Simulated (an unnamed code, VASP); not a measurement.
One calculation of HfNb3F, two programs

```
CELL_PARAMETERS angstrom
6.56026 0.00000 0.00000
-3.28013 5.68136 0.00000
0.00000 0.00000 4.64419
ATOMIC_POSITIONS crystal
Hf 0.33333 0.66667 0.00000
Nb 0.46852 0.53148 0.50000
Nb 0.46852 0.93703 0.50000
Nb 0.06297 0.53148 0.50000
F 0.66667 0.33333 0.50000
```

Alike in both runs: functional PBE; k mesh 6 × 6 × 8; occupations gaussian, width 0.1 eV; no spin polarisation.

The unnamed code relaxed the structure, and its values are those at the end. VASP's run is a single point on that final structure, the one shown.

|  | VASP | unnamed code |
| --- | --- | --- |
| version | VASP 6.6.1 | unnamed code |
| potentials or method | VASP PAW PBE potentials, release 64 (Hf_pv, Nb_sv, F) | scalar-relativistic, plane waves, PAW |
| plane-wave cutoff (eV) | 600 | 420 |
| valence electrons in the cell | 56 | 72 |

```csv
,VASP,unnamed code,unnamed code less VASP
gap on the k mesh at the Fermi level (eV),none,none,-
pressure (GPa),-0.2,0.0,+0.17
rms of the force components (eV/Å),0.018,0.000,-0.0183
```

A gap of «none» marks a metal or a gap that the smearing closes. The functional is the same, so the differences come from potentials, cutoffs and numerics. VASP's potentials hold 56 valence electrons a cell and the unnamed code's 72, so a difference there can come from the potentials and not from the codes.

Spin-orbit coupling is off throughout.

Cost of the runs:

- unnamed code: 106 s of wall time on 1 thread of an Intel Xeon Platinum 8259CL (Skylake/Cascade Lake), started by `dft run input.yaml --threads 1 --pin off --max-ram 2560MiB --backend cpu --events-out ev --progress --plain --runs-dir out`.

Each run was timed once on a host shared with other jobs, which can slow it. The unnamed code's time covers its whole relaxation, of 5 steps. The unnamed code was a development build. These times show the scale of the cost.
